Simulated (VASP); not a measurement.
# BN (P1) in VASP: notebook

BN is run at these levels: r2SCAN; tasks: single point.

Everything below comes from runs of VASP 6.6.1. Logs are shortened: lines on timing, memory, paths and dates and some standing lists are left out, and cuts for length are marked.

**1. The cell of the first run**

The typed cell holds 4 atoms: a = 2.586 Å, b = 2.535 Å, c = 4.205 Å, α = 90.67°, β = 90.08°, γ = 119.33°.

**2. Single point, r2SCAN (atoms moved at random and the cell strained at random)**

Input file POSCAR:

```
BN
1.0
    2.5857027429      0.0296959383     -0.0017409507
   -1.2671339346      2.1955324012     -0.0148547864
   -0.0028813314     -0.0300520414      4.2052761726
B N
2 2
Direct
    0.6863642198      0.3685090331      0.9630512400
    0.3507446086      0.6725902978      0.5140999182
    0.6624481397      0.3669945875      0.6425485207
    0.3004430318      0.5919060816      0.1303003210
```

Input file INCAR.step1:

```
PREC = Accurate
ENCUT = 660
ISMEAR = 0
SIGMA = 0.05
LREAL = False
LASPH = True
NELM = 120
NBANDS = 16
GGA = PE
ALGO = Normal
EDIFF = 1E-5
LWAVE = True
LCHARG = False
GGA_COMPAT = False
```

Input file INCAR.step2:

```
PREC = Accurate
ENCUT = 660
EDIFF = 1E-6
ISMEAR = 0
SIGMA = 0.05
LREAL = False
LASPH = True
NELM = 120
ALGO = Normal
ISIF = 2
LWAVE = False
LCHARG = True
METAGGA = R2SCAN
LMIXTAU = True
LELF = True
LVHAR = True
NBANDS = 16
ISTART = 1
GGA_COMPAT = False
```

Input file KPOINTS:

```
Automatic mesh
0
Gamma
  12 12 6
```

Potentials or basis: VASP PAW PBE potentials, release 64 (B, N).

Started as:

```console
> cat potpaw_PBE.64/B/POTCAR potpaw_PBE.64/N/POTCAR > POTCAR
> cp INCAR.step1 INCAR
> mpirun -np 1 vasp_std > vasp.out
> cp INCAR.step2 INCAR
> mpirun -np 1 vasp_std > vasp.out
```

OUTCAR:

```text
PREC = Accurate
   ENCUT = 660
   EDIFF = 1E-6
   ISMEAR = 0
   LREAL = False
   LASPH = True
   NELM = 120
   ISIF = 2
   METAGGA = R2SCAN
   ISTART = 1

 ion  position               nearest neighbor table
   1  0.686  0.369  0.963-   3 1.35   4 1.54   4 1.56   4 1.86
   2  0.351  0.673  0.514-   3 1.47   3 1.62   4 1.62   3 1.65
   3  0.662  0.367  0.643-   1 1.35   2 1.47   2 1.62   2 1.65
   4  0.300  0.592  0.130-   1 1.54   1 1.56   2 1.62   1 1.86

  LATTYP: Found a triclinic cell.
 ALAT       =     2.5866078720
 B/A-ratio  =     0.9997162211
 C/A-ratio  =     1.6258299465
 COS(alpha) =     0.0014404095
 COS(beta)  =     0.0129128211
 COS(gamma) =     0.5196176297

  Lattice vectors:

 A1 = (   1.3185688083,   2.2252283395,  -0.0165957371)
 A2 = (   2.5857027429,   0.0296959383,  -0.0017409507)
 A3 = (   0.0028813314,   0.0300520414,  -4.2052761726)

Analysis of symmetry for initial positions (statically):
=====================================================================
 Subroutine PRICEL returns:
 Original cell was already a primitive cell.

 Routine SETGRP: Setting up the symmetry group for a
 triclinic supercell.

 Subroutine GETGRP returns: Found  1 space group operations
 (whereof  1 operations were pure point group operations)
 out of a pool of  2 trial point group operations.

The static configuration has the point symmetry C_1 .

Analysis of symmetry for dynamics (positions and initial velocities):
=====================================================================
 Subroutine PRICEL returns:
 Original cell was already a primitive cell.

 Routine SETGRP: Setting up the symmetry group for a
 triclinic supercell.

 Subroutine GETGRP returns: Found  1 space group operations
 (whereof  1 operations were pure point group operations)
 out of a pool of  2 trial point group operations.

The dynamic configuration has the point symmetry C_1 .

 Subroutine INISYM returns: Found  1 space group operations
 (whereof  1 operations are pure point group operations),
 and found     1 'primitive' translations

----------------------------------------------------------------------------------------

                                     Primitive cell

  volume of cell :      24.0303

  direct lattice vectors                    reciprocal lattice vectors
     2.585702743  0.029695938 -0.001740951     0.384196594  0.221748489  0.001847915
    -1.267133935  2.195532401 -0.014854786    -0.005194571  0.452494240  0.003230087
    -0.002881331 -0.030052041  4.205276173     0.000140705  0.001690200  0.237808686

  length of vectors
     2.585873847  2.534997357  4.205384538     0.443602108  0.452535583  0.237814734

  position of ions in fractional coordinates (direct lattice)
     0.686364220  0.368509033  0.963051240
     0.350744609  0.672590298  0.514099918
     0.662448140  0.366994588  0.642548521
     0.300443032  0.591906082  0.130300321

  ion indices of the primitive-cell ions
   primitive index   ion index
                 1           1
                 2           2
                 3           3
                 4           4

----------------------------------------------------------------------------------------

 KPOINTS: Automatic mesh

Automatic generation of k-mesh.
 Grid dimensions read from file:
 generate k-points for:   12   12    6

 Generating k-lattice:

  Cartesian coordinates                     Fractional coordinates (reciprocal lattice)
     0.032016383  0.018479041  0.000153993     0.083333333  0.000000000  0.000000000
    -0.000432881  0.037707853  0.000269174    -0.000000000  0.083333333 -0.000000000
     0.000023451  0.000281700  0.039634781     0.000000000  0.000000000  0.166666667

  Length of vectors
     0.036966842  0.037711299  0.039635789

  Shift w.r.t. Gamma in fractional coordinates (k-lattice)
     0.000000000  0.000000000  0.000000000

 Subroutine IBZKPT returns following result:
 ===========================================

 Found    436 irreducible k-points:

 Following reciprocal coordinates:
            Coordinates               Weight
  0.000000  0.000000  0.000000      1.000000
  0.083333 -0.000000 -0.000000      2.000000
  0.166667  0.000000 -0.000000      2.000000
  0.250000 -0.000000 -0.000000      2.000000
  0.333333  0.000000 -0.000000      2.000000
  0.416667 -0.000000 -0.000000      2.000000
[... 16 lines left out ...]
  0.250000  0.166667  0.000000      2.000000
  0.333333  0.166667 -0.000000      2.000000
 [... further k-points ...]
   k-points           NKPTS =    436   k-points in BZ     NKDIM =    436   number of bands    NBANDS=     16
   number of dos      NEDOS =    301   number of ions     NIONS =      4
   total plane-waves  NPLWV =  20736
   dimension x,y,z NGX =    24 NGY =   24 NGZ =   36
   dimension x,y,z NGXF=    48 NGYF=   48 NGZF=   72
   ions per type =               2   2
   NGX,Y,Z   is equivalent  to a cutoff of  15.43, 15.74, 14.23 a.u.
   NGXF,Y,Z  is equivalent  to a cutoff of  30.86, 31.48, 28.46 a.u.
 SYSTEM =  unknown system
   PREC   = accura    normal or accurate (medium, high low for compatibility)
   ISTART =      1    job   : 0-new  1-cont  2-samecut
   ICHARG =      0    charge: 1-file 2-atom 10-const
   ISPIN  =      1    spin polarized calculation?
   LNONCOLLINEAR =      F non collinear calculations
   LSORBIT =      F    spin-orbit coupling
   LASPH  =      T    aspherical Exc in radial PAW
   ENCUT  =  660.0 eV  48.51 Ry    6.96 a.u.   5.42  5.31  8.81*2*pi/ulx,y,z
   NELM   =    120;   NELMIN=  2; NELMDL=  0     # of ELM steps
   EDIFF  = 0.1E-05   stopping-criterion for ELM
   LREAL  =      F    real-space projection
   EDIFFG = 0.1E-04   stopping-criterion for IOM
   NSW    =      0    number of steps for IOM
   IBRION =     -1    ionic relax: 0-MD 1-quasi-New 2-CG
   NFREE  =      0    steps in history (QN), initial steepest desc. (CG)
   ISIF   =      2    stress and relaxation
   ISYM   =      2    0-nonsym 1-usesym 2-fastsym
   POTIM  = 0.5000    time-step for ionic-motion
   TEBEG  =    0.0;   TEEND  =   0.0 temperature during run
   PSTRESS=    0.0 pullay stress
   NELECT =      16.0000    total number of electrons
   NUPDOWN=      -1.0000    fix difference up-down
   EMIN   =  10.00;   EMAX   =-10.00  energy-range for DOS
   EFERMI =   0.00;   METHOD = LEGACY
   ISMEAR =     0;   SIGMA  =   0.05  broadening in eV -4-tet -1-fermi 0-gaus
   EFERMI_NEDOS =   21; number of points for ismear=-14 and -15
   IALGO  =     38    algorithm
   IMIX   =      4    mixing-type and parameters
     AMIX     =   0.40;   BMIX     =  1.00
     AMIX_MAG =   1.60;   BMIX_MAG =  1.00
  volume/ion in A,a.u.               =       6.01        40.54
  Fermi-wavevector in a.u.,A,eV,Ry     =   1.429535  2.701430 27.804472  2.043571
  Thomas-Fermi vector in A             =   2.549478
   LORBIT       =      0    0 simple, 1 ext, 2 COOP (PROOUT), +10 PAW based schemes
   METAGGA = R2SCAN    functional components
   LHFCALC =     F    Hartree Fock is set to
   AEXX    =    0.0000 exact exchange contribution
   IVDW    =     0    specifies the selected vdW correction
   LEPSILON=     F    determine dielectric tensor
   LRPA    =     F    only Hartree local field effects (RPA)
 non-spin polarized calculation
 Gauss-broadening in eV      SIGMA  =   0.05
  energy-cutoff  :      660.00
  volume of cell :       24.03
 maximum number of plane-waves:       943
 NGX is ok and might be reduce to    24

 number of electron      15.9999999 magnetization

 Free energy of the ion-electron system (eV)
  ---------------------------------------------------
  ext. energy  EPLUGINS =         0.00000000
  ---------------------------------------------------
  free energy    TOTEN  =       -36.81158542 eV

  energy without entropy =      -36.81158542  energy(sigma->0) =      -36.81158542

 E-fermi :   9.2714     XC(G=0): -13.5284

 val. band max:        8.9948126143   @ k =   0.0000   0.0000   0.0000
 cond. band min:      11.7531841634   @ k =   0.3333   0.3333  -0.0000
 fundamental gap:      2.7583715491
 Fermi energy:         9.2713544856

 k-point     1 :       0.0000    0.0000    0.0000
  band No.  band energies     occupation
      1     -14.6031      2.00000
      2      -9.6586      2.00000
      3      -4.3261      2.00000
      4       3.4492      2.00000
      5       5.0817      2.00000
      6       5.8120      2.00000
[... 8 lines left out ...]
     15      22.5530      0.00000
     16      24.6528      0.00000

 k-point     2 :       0.0833   -0.0000   -0.0000
  band No.  band energies     occupation
      1     -14.4593      2.00000
      2      -9.5466      2.00000
      3      -4.1864      2.00000
      4       3.0073      2.00000
      5       4.5792      2.00000
      6       5.6859      2.00000
[... 8 lines left out ...]
     15      22.6775      0.00000
     16      24.4674      0.00000

 k-point     3 :       0.1667    0.0000   -0.0000
  band No.  band energies     occupation
      1     -14.0348      2.00000
      2      -9.2295      2.00000
      3      -3.7736      2.00000
      4       1.6777      2.00000
      5       3.7203      2.00000
      6       5.0145      2.00000
[... 8 lines left out ...]
     15      22.8694      0.00000
     16      24.3657      0.00000

 k-point     4 :       0.2500   -0.0000   -0.0000
  band No.  band energies     occupation
      1     -13.3546      2.00000
      2      -8.7783      2.00000
      3      -3.1096      2.00000
      4      -0.0933      2.00000
      5       2.9462      2.00000
      6       3.4479      2.00000
[... 8 lines left out ...]
     15      23.7125      0.00000
     16      24.8339      0.00000
[... 324 lines left out ...]
 k-point    22 :       0.1667    0.1667    0.0000
  band No.  band energies     occupation
      1     -12.9494      2.00000
      2      -8.4420      2.00000
      3      -2.7441      2.00000
      4       0.0932      2.00000
      5       0.9207      2.00000
      6       3.7579      2.00000
[... 8 lines left out ...]
     15      23.2890      0.00000
     16      25.3091      0.00000

 k-point    23 :       0.2500    0.1667    0.0000
  band No.  band energies     occupation
      1     -12.1201      2.00000
      2      -8.0584      2.00000
      3      -1.9395      2.00000
      4      -1.3490      2.00000
      5       0.2328      2.00000
      6       2.3611      2.00000
[... 8 lines left out ...]
     15      23.1447      0.00000
     16      26.0098      0.00000

 k-point    24 :       0.3333    0.1667   -0.0000
  band No.  band energies     occupation
      1     -11.2783      2.00000
      2      -7.9738      2.00000
      3      -2.2795      2.00000
      4      -1.0486      2.00000
      5      -0.1074      2.00000
      6       1.0440      2.00000
[... 8 lines left out ...]
     15      23.7621      0.00000
     16      26.2680      0.00000

 [... further k-points ...]
[... 5 lines left out ...]
  --------------------------------------------------------------------------------------
  -------------------------------------------------------------------------------------
  Total       -0.7655797      1.6140688      4.2762867     -1.7682904     -0.7525759      0.5825354
  in kB      -51.0435771    107.6149900    285.1133376   -117.8974252    -50.1765742     38.8394488
  external PRESSURE =     113.8949168 kB  Pullay stress =       0.0000000 kB

 VOLUME and BASIS-vectors are now :
 -----------------------------------------------------------------------------
  energy-cutoff  :      660.00
  volume of cell :       24.03
      direct lattice vectors                 reciprocal lattice vectors
     2.585702743  0.029695938 -0.001740951     0.384196594  0.221748489  0.001847915
    -1.267133935  2.195532401 -0.014854786    -0.005194571  0.452494240  0.003230087
    -0.002881331 -0.030052041  4.205276173     0.000140705  0.001690200  0.237808686

 POSITION                                       TOTAL-FORCE (eV/Angst)
 -----------------------------------------------------------------------------------
      1.30501      0.80051      4.04323         0.021548     -1.301300      9.704380
      0.05318      1.47166      2.15133        -2.012180      0.313226     -3.276780
      1.24601      0.80611      2.69549         2.115809     -1.232733     -5.735369
      0.02646      1.30456      0.53863        -0.125177      2.220808     -0.692231
 -----------------------------------------------------------------------------------
    total drift:                                0.000035      0.000228      0.000125

  FREE ENERGIE OF THE ION-ELECTRON SYSTEM (eV)
  ---------------------------------------------------
  free  energy   TOTEN  =       -36.8115854169 eV

  energy  without entropy=      -36.8115854169  energy(sigma->0) =      -36.81158542
```

Run time: 15 min. Hardware: 1 thread of Oxide Virtual Turin-like, shared host; peak memory 0.28 GiB.

What came out:

```
Free energy            : -36.8116 eV
Pressure               : 11.4 GPa
Largest force          : 9.791 eV/Å
Band gap on the k mesh : 2.76 eV (least direct gap 6.08 eV)
```

Forces in eV/Å, atoms in the order of the input:
```
B    0.022 -1.301  9.704
B   -2.012  0.313 -3.277
N    2.116 -1.233 -5.735
N   -0.125  2.221 -0.692
```

Stress tensor (GPa, compression positive):
```
 -5.10 -11.79   3.88
-11.79  10.76  -5.02
  3.88  -5.02  28.51
```

Caveat: the cell differs from its parent crystal (atoms moved at random and the cell strained at random); the stress differs along the axes, from -5 to 29 GPa; the PAW data sets were made with another functional, which shifts forces and pressure a little.

**3. Single point, r2SCAN (atoms moved at random and the cell strained at random)**

Input file POSCAR:

```
BN
1.0
    2.4877162557     -0.0426466871      0.0097995710
   -1.2807912423      2.3319648813     -0.0583242774
    0.0162186160     -0.1020978264      4.2832662811
B N
2 2
Direct
    0.6701676277      0.3160039758      0.9876030511
    0.3080917410      0.6844141027      0.4959413843
    0.6884388768      0.3488275418      0.6355283638
    0.3333017546      0.6507543798      0.1309272007
```

Input file INCAR.step1:

```
ALGO     = Normal         # electronic algorithm
EDIFF    = 1E-5           # SCF threshold, eV
ENCUT    = 660            # plane-wave cutoff, eV
GGA      = PE             # functional
GGA_COMPAT= F            
ISMEAR   = 0              # smearing method
LASPH    = T              # aspherical terms in the spheres
LCHARG   = F              # write CHGCAR
LREAL    = F              # projectors in reciprocal space
LWAVE    = T              # write WAVECAR
NBANDS   = 16             # bands
NELM     = 120            # most SCF steps
PREC     = Accurate       # precision mode
SIGMA    = 0.05           # smearing width, eV
```

Input file INCAR.step2:

```
ALGO     = Normal         # electronic algorithm
EDIFF    = 1E-6           # SCF threshold, eV
ENCUT    = 660            # plane-wave cutoff, eV
GGA_COMPAT= F            
ISIF     = 2              # what is computed and relaxed
ISMEAR   = 0              # smearing method
ISTART   = 1            
LASPH    = T              # aspherical terms in the spheres
LCHARG   = F              # write CHGCAR
LMIXTAU  = T            
LREAL    = F              # projectors in reciprocal space
LWAVE    = F              # write WAVECAR
METAGGA  = R2SCAN         # meta-GGA
NBANDS   = 16             # bands
NELM     = 120            # most SCF steps
PREC     = Accurate       # precision mode
SIGMA    = 0.05           # smearing width, eV
```

Input file KPOINTS:

```
k-points
0
Gamma
  12 12 6
```

Potentials or basis: VASP PAW PBE potentials, release 64 (B, N).

Started as:

```console
> cat potpaw_PBE.64/B/POTCAR potpaw_PBE.64/N/POTCAR > POTCAR
> cp INCAR.step1 INCAR
> mpirun -np 1 vasp_std > vasp.out
> cp INCAR.step2 INCAR
> mpirun -np 1 vasp_std > vasp.out
```

It took 17 min on 1 thread of Oxide Virtual Turin-like, shared host; peak memory 0.28 GiB.

Results (log left out):

| Item | Value |
| --- | --- |
| Free energy | -37.6819 eV |
| Pressure | -9.5 GPa |
| Largest force | 2.786 eV/Å |
| Band gap on the k mesh | 4.13 eV (least direct gap 7.11 eV) |

Forces in eV/Å, atoms in the order of the input:
```
B   -0.172  0.680  2.354
B    2.405 -0.017  0.365
N   -1.982 -0.973 -1.698
N   -0.251  0.310 -1.021
```

Stress tensor (GPa, compression positive):
```
 23.59  11.86  -2.58
 11.86 -36.59  12.11
 -2.58  12.11 -15.44
```

Levels at points of the mesh, in eV from the valence-band top:
```
           k point  band 5  band 6  band 7  band 8  band 9  band 10  band 11  band 12
(0.00, 0.00, 0.00)   -2.25   -1.68   -0.88    0.00    7.11     7.49     8.68     8.85
(0.50, 0.00, 0.00)   -7.47   -6.07   -5.83   -2.87    5.22     7.07     8.69    10.66
(0.00, 0.50, 0.00)   -8.16   -5.53   -4.57   -1.70    6.68     7.26    10.42    11.92
(0.50, 0.50, 0.00)   -7.94   -6.20   -5.10   -2.71    6.17     7.06     9.16    10.36
(0.00, 0.00, 0.50)   -2.85   -1.67   -1.55   -0.87    7.54     8.26     8.40     9.80
(0.50, 0.00, 0.50)   -5.19   -4.75   -4.63   -4.22    5.26     5.67     9.33    10.51
(0.00, 0.50, 0.50)   -5.67   -4.61   -3.53   -3.17    6.00     6.71    10.16    10.31
(0.50, 0.50, 0.50)   -5.42   -4.81   -4.24   -3.93    5.82     6.42     9.08     9.81
```

Caveat: the cell differs from its parent crystal (atoms moved at random and the cell strained at random); the stress differs along the axes, from -37 to 24 GPa; the PAW data sets were made with another functional, which shifts forces and pressure a little. A k mesh can miss the band edges.
